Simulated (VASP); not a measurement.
# HfTeS (P3m1) in VASP: notebook

HfTeS is run at these levels: LDA; tasks: single point, relaxation of cell and atoms.

Program: VASP 6.6.1. These are calculated values, not measurements. Logs are shortened: lines on timing, memory, paths and dates and some standing lists are left out, and cuts for length are marked.

### Step 1. The cell of the first run

Symmetry: P3m1, No. 156, trigonal system. Conventional cell: a = 3.683 Å, b = 3.683 Å, c = 6.216 Å, α = 90.00°, β = 90.00°, γ = 120.00°. Within 3.3 Å of Hf (site symmetry 3m) lie 3 S at 2.50 Å and 3 Te at 2.85 Å. Te (site symmetry 3m) has 3 Hf at 2.85 Å and 3 S at 3.68 Å and 6 Te at 3.68 Å within 3.8 Å. S (site symmetry 3m) has 3 Hf at 2.50 Å within 3.3 Å.

### Step 2. Single point, LDA

INCAR

```
SYSTEM = HfTeS
ALGO = Normal
EDIFF = 1E-6
ENCUT = 500
GGA = CA
GGA_COMPAT = .False.
ISIF = 2
ISMEAR = -1
LASPH = .True.
LCHARG = .False.
LREAL = .False.
LWAVE = .False.
NBANDS = 18
NELM = 120
PREC = Accurate
SIGMA = 0.05
```

KPOINTS

```
k-points
0
Gamma
  6 6 4
  0 0 0
```

POSCAR

```
HfTeS
1.0
    3.6826947795      0.0000000028      0.0000000000
   -1.8413473921      3.1893072320      0.0000000000
    0.0000000000      0.0000000000      6.2160031553
Hf Te S
1 1 1
Direct
    0.3333333333      0.6666666667      0.0315087986
    0.0000000000      0.0000000000      0.7255339950
    0.6666666667      0.3333333333      0.2429582064
```

Potentials or basis: VASP PAW LDA potentials, release 64 (Hf_pv, Te, S).

Started as:

```
> cat potpaw_LDA.64/Hf_pv/POTCAR potpaw_LDA.64/Te/POTCAR potpaw_LDA.64/S/POTCAR > POTCAR
> mpirun -np 1 vasp_std > vasp.out
```

OUTCAR:

```text
SYSTEM = HfTeS
   EDIFF = 1E-6
   ENCUT = 500
   GGA = CA
   ISIF = 2
   ISMEAR = -1
   LASPH = .True.
   LREAL = .False.
   NELM = 120
   PREC = Accurate

 ion  position               nearest neighbor table
   1  0.333  0.667  0.032-   3 2.50   3 2.50   3 2.50   2 2.85   2 2.85   2 2.85
   2  0.000  0.000  0.726-   1 2.85   1 2.85   1 2.85
   3  0.667  0.333  0.243-   1 2.50   1 2.50   1 2.50

  LATTYP: Found a hexagonal cell.
 ALAT       =     3.6826947795
 C/A-ratio  =     1.6878952852

  Lattice vectors:

 A1 = (   3.6826947795,   0.0000000028,   0.0000000000)
 A2 = (  -1.8413473921,   3.1893072320,   0.0000000000)
 A3 = (   0.0000000000,   0.0000000000,   6.2160031553)

Analysis of symmetry for initial positions (statically):
=====================================================================
 Subroutine PRICEL returns:
 Original cell was already a primitive cell.

 Routine SETGRP: Setting up the symmetry group for a
 hexagonal supercell.

 Subroutine GETGRP returns: Found  6 space group operations
 (whereof  6 operations were pure point group operations)
 out of a pool of 24 trial point group operations.

The static configuration has the point symmetry C_3v.

Analysis of symmetry for dynamics (positions and initial velocities):
=====================================================================
 Subroutine PRICEL returns:
 Original cell was already a primitive cell.

 Routine SETGRP: Setting up the symmetry group for a
 hexagonal supercell.

 Subroutine GETGRP returns: Found  6 space group operations
 (whereof  6 operations were pure point group operations)
 out of a pool of 24 trial point group operations.

The dynamic configuration has the point symmetry C_3v.

 Subroutine INISYM returns: Found  6 space group operations
 (whereof  6 operations are pure point group operations),
 and found     1 'primitive' translations

----------------------------------------------------------------------------------------

                                     Primitive cell

  volume of cell :      73.0085

  direct lattice vectors                    reciprocal lattice vectors
     3.682694779  0.000000003  0.000000000     0.271540288  0.156773858  0.000000000
[... 82 lines left out ...]
   LNONCOLLINEAR =      F non collinear calculations
   LSORBIT =      F    spin-orbit coupling
   LASPH  =      T    aspherical Exc in radial PAW
   ENCUT  =  500.0 eV  36.75 Ry    6.06 a.u.   6.71  6.71 11.33*2*pi/ulx,y,z
   NELM   =    120;   NELMIN=  2; NELMDL= -5     # of ELM steps
   EDIFF  = 0.1E-05   stopping-criterion for ELM
   LREAL  =      F    real-space projection
   EDIFFG = 0.1E-04   stopping-criterion for IOM
   NSW    =      0    number of steps for IOM
   IBRION =     -1    ionic relax: 0-MD 1-quasi-New 2-CG
   NFREE  =      0    steps in history (QN), initial steepest desc. (CG)
   ISIF   =      2    stress and relaxation
   ISYM   =      2    0-nonsym 1-usesym 2-fastsym
   POTIM  = 0.5000    time-step for ionic-motion
   TEBEG  =    0.0;   TEEND  =   0.0 temperature during run
   PSTRESS=    0.0 pullay stress
   NELECT =      22.0000    total number of electrons
   NUPDOWN=      -1.0000    fix difference up-down
   EMIN   =  10.00;   EMAX   =-10.00  energy-range for DOS
   EFERMI =   0.00;   METHOD = LEGACY
   ISMEAR =    -1;   SIGMA  =   0.05  broadening in eV -4-tet -1-fermi 0-gaus
   EFERMI_NEDOS =   21; number of points for ismear=-14 and -15
   IALGO  =     38    algorithm
   IMIX   =      4    mixing-type and parameters
     AMIX     =   0.40;   BMIX     =  1.00
     AMIX_MAG =   1.60;   BMIX_MAG =  1.00
  volume/ion in A,a.u.               =      24.34       164.23
  Fermi-wavevector in a.u.,A,eV,Ry     =   1.097551  2.074070 16.389819  1.204618
  Thomas-Fermi vector in A             =   2.233913
   LORBIT       =      0    0 simple, 1 ext, 2 COOP (PROOUT), +10 PAW based schemes
   GGA     = CA    functional components
   LHFCALC =     F    Hartree Fock is set to
   AEXX    =    0.0000 exact exchange contribution
   IVDW    =     0    specifies the selected vdW correction
   LEPSILON=     F    determine dielectric tensor
   LRPA    =     F    only Hartree local field effects (RPA)
 non-spin polarized calculation
  energy-cutoff  :      500.00
  volume of cell :       73.01
 maximum number of plane-waves:      1882
 NGX is ok and might be reduce to    28
   NGX = 13   NGY = 13   NGZ = 23

 number of electron      22.0000001 magnetization

 Free energy of the ion-electron system (eV)
  ---------------------------------------------------
  ext. energy  EPLUGINS =         0.00000000
  ---------------------------------------------------
  free energy    TOTEN  =       -22.77511813 eV

  energy without entropy =      -22.76648245  energy(sigma->0) =      -22.77080029

 E-fermi :   5.6591     XC(G=0): -10.2268

 val. band max:        5.5307254311   @ k =   0.5000   0.0000   0.5000
 cond. band min:       5.6741492429   @ k =   0.5000   0.0000   0.2500
 fundamental gap:      0.1434238119
 Fermi energy:         5.6591149226

 k-point     1 :       0.0000    0.0000    0.0000
  band No.  band energies     occupation
      1     -25.6051      2.00000
      2     -25.5464      2.00000
      3     -25.5464      2.00000
      4      -8.2509      2.00000
      5      -5.9322      2.00000
      6      -0.3486      2.00000
[... 481 lines left out ...]
      5      -4.7904      2.00000
      6       0.7707      2.00000
[... 10 lines left out ...]
     17      11.5943      0.00000
     18      12.3290      0.00000

------------------------ aborting loop because EDIFF is reached ----------------------------------------

  FORCE on cell =-STRESS in cart. coord.  units (eV):
  Direction    XX          YY          ZZ          XY          YZ          ZX
  --------------------------------------------------------------------------------------
  -------------------------------------------------------------------------------------
  Total       -0.0298248     -0.0298248      0.0023124     -0.0000000      0.0000000      0.0000000
  in kB       -0.6545073     -0.6545073      0.0507468     -0.0000000      0.0000000      0.0000000
  external PRESSURE =      -0.4194226 kB  Pullay stress =       0.0000000 kB

 VOLUME and BASIS-vectors are now :
 -----------------------------------------------------------------------------
  energy-cutoff  :      500.00
  volume of cell :       73.01
      direct lattice vectors                 reciprocal lattice vectors
     3.682694779  0.000000003  0.000000000     0.271540288  0.156773858  0.000000000
    -1.841347392  3.189307232  0.000000000    -0.000000000  0.313547716  0.000000000
     0.000000000  0.000000000  6.216003155     0.000000000  0.000000000  0.160875079

 POSITION                                       TOTAL-FORCE (eV/Angst)
 -----------------------------------------------------------------------------------
     -0.00000      2.12620      0.19586        -0.000000     -0.000000      0.043594
      0.00000      0.00000      4.50992        -0.000000     -0.000000     -0.023149
      1.84135      1.06310      1.51023         0.000000      0.000000     -0.020446
 -----------------------------------------------------------------------------------
    total drift:                               -0.000000      0.000000     -0.000351

  FREE ENERGIE OF THE ION-ELECTRON SYSTEM (eV)
  ---------------------------------------------------
  free  energy   TOTEN  =       -22.7751181290 eV

  energy  without entropy=      -22.7664824486  energy(sigma->0) =      -22.77080029
```

OSZICAR:

```text
N       E                     dE             d eps       ncg     rms          rms(c)
DAV:   1     0.837016641249E+02    0.83702E+02   -0.10603E+04   864   0.105E+03
DAV:   2    -0.189300271708E+02   -0.10263E+03   -0.10013E+03  1136   0.222E+02
DAV:   3    -0.238876242689E+02   -0.49576E+01   -0.49283E+01  1072   0.416E+01
DAV:   4    -0.239571909885E+02   -0.69567E-01   -0.69526E-01  1244   0.562E+00
DAV:   5    -0.239581841018E+02   -0.99311E-03   -0.99303E-03  1096   0.549E-01    0.502E+01
DAV:   6    -0.228909180234E+02    0.10673E+01   -0.30793E+00   910   0.806E+00    0.349E+01
DAV:   7    -0.228302058410E+02    0.60712E-01   -0.12963E+00   968   0.582E+00    0.327E+00
DAV:   8    -0.227796041615E+02    0.50602E-01   -0.25393E-01   940   0.239E+00    0.112E+00
DAV:   9    -0.227751768782E+02    0.44273E-02   -0.29798E-02  1084   0.888E-01    0.733E-01
DAV:  10    -0.227751407981E+02    0.36080E-04   -0.40609E-03   944   0.351E-01    0.235E-01
DAV:  11    -0.227751256255E+02    0.15173E-04   -0.20575E-04  1046   0.741E-02    0.117E-01
DAV:  12    -0.227751178905E+02    0.77349E-05   -0.37649E-05  1028   0.318E-02    0.427E-02
DAV:  13    -0.227751181290E+02   -0.23846E-06   -0.41363E-06   982   0.111E-02
   1 F= -.22775118E+02 E0= -.22770800E+02  d E =-.863568E-02
```

stdout:

```text
POSCAR found type information on POSCAR HfTeS
 POSCAR found :  3 types and       3 ions
 scaLAPACK will be used
 LDA part: xc-table for (Slater(with rela. corr.)+CA(PZ))
 , standard interpolation
 POSCAR, INCAR and KPOINTS ok, starting setup
 FFT: planning ... GRIDC
 FFT: planning ... GRID_SOFT
 FFT: planning ... GRID
 WAVECAR not read
 entering main loop
```

Run time: 37 s. Hardware: 1 thread of AMD EPYC 7R13, shared host; peak memory 0.15 GiB.

Results:

- Free energy: -22.7751 eV
- Pressure: 0.0 GPa
- Largest force: 0.044 eV/Å
- Band gap on the k mesh: zero (band 11 reaches 6.20 eV, above the bottom of band 12 at 5.53 eV)

Forces on the atoms (eV/Å):
```
Hf   0.000  0.000  0.044
Te   0.000  0.000 -0.023
S    0.000  0.000 -0.020
```

Caveat: spin-orbit coupling is left out, which moves the levels of the heavy elements.

### Step 3. Relaxation of cell and atoms, LDA, target pressure 40 GPa, at which the enthalpy is minimised

This run uses another cell than the first one, of 27.76 Å³/atom, 1.141 times its volume.

INCAR

```
PREC = Accurate ; ENCUT = 500
EDIFF = 1E-7 ; ISMEAR = -1
SIGMA = 0.05 ; LREAL = False
LASPH = True ; NELM = 120
ALGO = Normal ; ISIF = 3
LWAVE = False ; LCHARG = False
IBRION = 2 ; NSW = 80
EDIFFG = -0.01 ; PSTRESS = 400.0
GGA_COMPAT = False ; NELMIN = 4
```

KPOINTS

```
Automatic mesh
0
Gamma
  6 6 4
```

POSCAR

```
HfTeS
1.0
    3.8153823500      0.0000000000      0.0000000000
   -1.9076911800      3.3042180400      0.0000000000
    0.0000000000      0.0000000000      6.6061161900
Hf Te S
1 1 1
Direct
    0.3333333300      0.6666666700      0.0298615300
    0.0000000000      0.0000000000      0.7474252100
    0.6666666700      0.3333333300      0.2227142600
```

Potentials or basis: VASP PAW LDA potentials, release 64 (Hf_pv, Te, S).

Started as:

```
> cat potpaw_LDA.64/Hf_pv/POTCAR potpaw_LDA.64/Te/POTCAR potpaw_LDA.64/S/POTCAR > POTCAR
> mpirun -np 1 vasp_std > vasp.out
```

Run time: 8.5 min. Hardware: 1 thread of AMD EPYC 7R13, shared host; peak memory 0.17 GiB.

It converged, with:

* Free energy: -20.7726 eV
* Relaxed volume: 16.38 Å³/atom
* Relaxed cell: a = 3.173 Å, b = 3.173 Å, c = 5.633 Å, α = 90.00°, β = 90.00°, γ = 120.00°
* Space group after relaxing (to 0.05 Å): P3m1 (No. 156)
* Energy change on relaxing (the enthalpy is what falls): +629.2 meV/atom
* Ionic steps: 23
* Pressure after relaxing: 40.0 GPa
* Largest force after relaxing: 0.006 eV/Å
* Band gap on the k mesh: zero (band 11 reaches 12.13 eV, above the bottom of band 12 at 9.98 eV)

Forces in eV/Å, atoms in the order of the input:
```
Hf   0.000  0.000 -0.006
Te   0.000  0.000  0.002
S    0.000  0.000  0.004
```

The path:
```csv
step,energy change (eV),largest force (eV/Å),pressure (GPa),volume (Å³)
1,0.0000,0.3032,-4.01,83.28
2,83.6536,70.7059,1345.90,21.03
3,0.4132,2.8853,16.20,68.15
4,0.8713,3.9258,24.85,64.55
5,1.8840,5.7076,40.93,59.57
6,1.6591,4.3504,42.41,53.57
7,3.0099,4.7663,56.37,46.71
8,2.1296,3.6996,48.08,49.61
9,2.2855,3.8801,49.54,48.89
10,1.8467,4.3547,17.23,53.16
11,1.6590,1.1170,34.65,50.26
12,1.6755,1.1575,35.28,50.19
13,2.3615,1.3556,48.54,47.53
14,1.9413,0.1931,40.94,48.94
15,1.8383,0.2426,38.80,49.34
16,1.8619,0.1907,39.31,49.24
17,1.9116,0.1083,40.61,49.03
18,1.8996,0.0879,40.31,49.08
19,1.8697,0.0373,39.66,49.20
20,1.8812,0.0163,39.91,49.15
21,1.8899,0.0172,40.06,49.12
22,1.8872,0.0137,40.02,49.13
23,1.8875,0.0055,39.99,49.13
```

Final structure:
```xyz
3
Lattice="3.1733 0.0000 0.0000 -1.5867 2.7482 0.0000 0.0000 0.0000 5.6335" Properties=species:S:1:pos:R:3 pbc="T T T"
Hf    0.0000    1.8321    0.1554
Te    0.0000    0.0000    3.7881
S     1.5867    0.9161    1.6901
```

Levels at points of the mesh, in eV from the Fermi level:
```csv
k point,band 7,band 8,band 9,band 10,band 11,band 12,band 13,band 14,band 15
"(0.00, 0.00, 0.00)",-2.79,-2.79,-0.84,0.95,1.46,1.46,2.45,2.45,3.95
"(0.50, 0.00, 0.00)",-5.93,-4.35,-3.33,-3.05,-1.30,-0.69,3.23,5.60,5.70
"(0.00, 0.00, 0.50)",-4.27,-2.61,-2.61,0.87,0.87,1.67,1.67,2.22,6.19
"(0.50, 0.00, 0.50)",-7.26,-4.69,-3.89,-1.96,-0.42,0.30,3.01,3.97,4.50
```

Caveat: the cell is relaxed towards a set pressure, so the enthalpy falls and the energy may rise; the volume moved by over 15 % at a fixed basis, so the end points are rough; spin-orbit coupling is left out, which moves the levels of the heavy elements.
